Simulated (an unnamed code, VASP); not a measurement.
# RuBr4: VASP beside the unnamed code

The input INCAR:

```
SYSTEM = RuBr4
ALGO = Normal ; EDIFF = 1E-6
EDIFFG = -0.08 ; ENCUT = 600
GGA = PE ; IBRION = 2
ISIF = 3 ; ISMEAR = 0
ISPIN = 2 ; LASPH = .TRUE.
LCHARG = .FALSE. ; LMAXMIX = 4
LORBIT = 11 ; LREAL = .FALSE.
LWAVE = .FALSE. ; MAGMOM = 1 0 0 0 0
NELM = 150 ; NSW = 36
PREC = Accurate ; SIGMA = 0.15
```

KPOINTS

```
k-points
0
G
  2 2 3
  0 0 0
```

The input POSCAR:

```
RuBr4
1.0
    6.3349917800      0.0000000000      0.0000000000
   -3.1674958900      5.4862638200      0.0000000000
    0.0000000000      0.0000000000      5.1068211500
Ru Br
1 4
Direct
    0.0000000000      0.0000000000      0.6810175900
    0.5000000000      0.0000000000      0.2492313500
    0.0000000000      0.5000000000      0.2492313500
    0.5000000000      0.5000000000      0.2492313500
    0.0000000000      0.0000000000      0.1785660200
```

Input for the unnamed code:

```yaml
crystal:
  lattice:
    - [6.33499178, 0.0, 0.0]
    - [-3.16749589, 5.48626382, 0.0]
    - [0.0, 0.0, 5.10682115]
  atoms:
    - { symbol: Ru, position: [0.0, 0.0, 0.68101759], spin: 1.0 }
    - { symbol: Br, position: [0.5, 0.0, 0.24923135] }
    - { symbol: Br, position: [0.0, 0.5, 0.24923135] }
    - { symbol: Br, position: [0.5, 0.5, 0.24923135] }
    - { symbol: Br, position: [0.0, 0.0, 0.17856602] }
basis:
  ecutwfc: 420
kpoints:
  mp_grid: { grid: [2, 2, 3] }
hamiltonian:
  xc: pbe
scf:
  occupations: { method: gaussian, width: 0.15 }
  lower_state_search: "off"
output:
  forces: true
  stress: true
  eigenvalues: true
  populations: true
magnetization:
  spin_polarized: true
relax:
  adjacent_minimum: "off"
  f_tol: 0.08
  max_steps: 16
  cell: { stress_tol: 0.8 }
```

Alike in both runs: task relaxation of cell and atoms; functional PBE; k mesh 2 × 2 × 3; occupations gaussian, width 0.15 eV; collinear spin.

|  | VASP | unnamed code |
| --- | --- | --- |
| version | VASP 6.6.1 | unnamed code |
| potentials or method | VASP PAW PBE potentials, release 64 (Ru_pv, Br), cutoff 600 eV | scalar-relativistic, plane waves, PAW |
| valence electrons in the cell | 42 | 44 |

VASP gave:

```
gap on the k mesh at the Fermi level, each at its own relaxed structure (eV) : none
net moment per atom (μB)                                                     : 0.50
size of the moment on the site where the two differ most (μB)                : 1.61
relaxed volume (Å³/atom)                                                     : 29.17
relaxed cell length with the largest relative difference (Å)                 : 4.945
```

Task: Which values does the unnamed code return?

Result: gap on the k mesh at the Fermi level, each at its own relaxed structure (eV): none; net moment per atom (μB): 0.50; size of the moment on the site where the two differ most (μB): 1.45; relaxed volume (Å³/atom): 29.10; relaxed cell length with the largest relative difference (Å): 4.935.

Site moments also hang on the region over which each program counts them. A gap of «none» marks a metal or a gap that the smearing closes. VASP's potentials hold 42 valence electrons a cell and the unnamed code's 44, so a difference there can come from the potentials and not from the codes.

The k mesh is coarse, so the values compare programs but aren't converged. Noted on VASP's run: the volume moved by over 15 %.

Time and hardware:

|  | VASP | unnamed code |
| --- | --- | --- |
| wall time | not given | 47 s |
| run on | 1 core | 1 thread |
| processor | Intel Xeon Platinum 8175M (Skylake/Cascade Lake) | Intel Xeon at 2.7 GHz |
| launch command | `mpirun -np 1 vasp_std > vasp.out` | `dft run input.yaml --threads 1 --pin off --max-ram 2560MiB --backend cpu --events-out ev --progress --plain --runs-dir out` |

Each run was timed once on a host shared with other jobs, which can slow it. The unnamed code's time covers its whole relaxation, of 11 steps. The unnamed code was a development build.
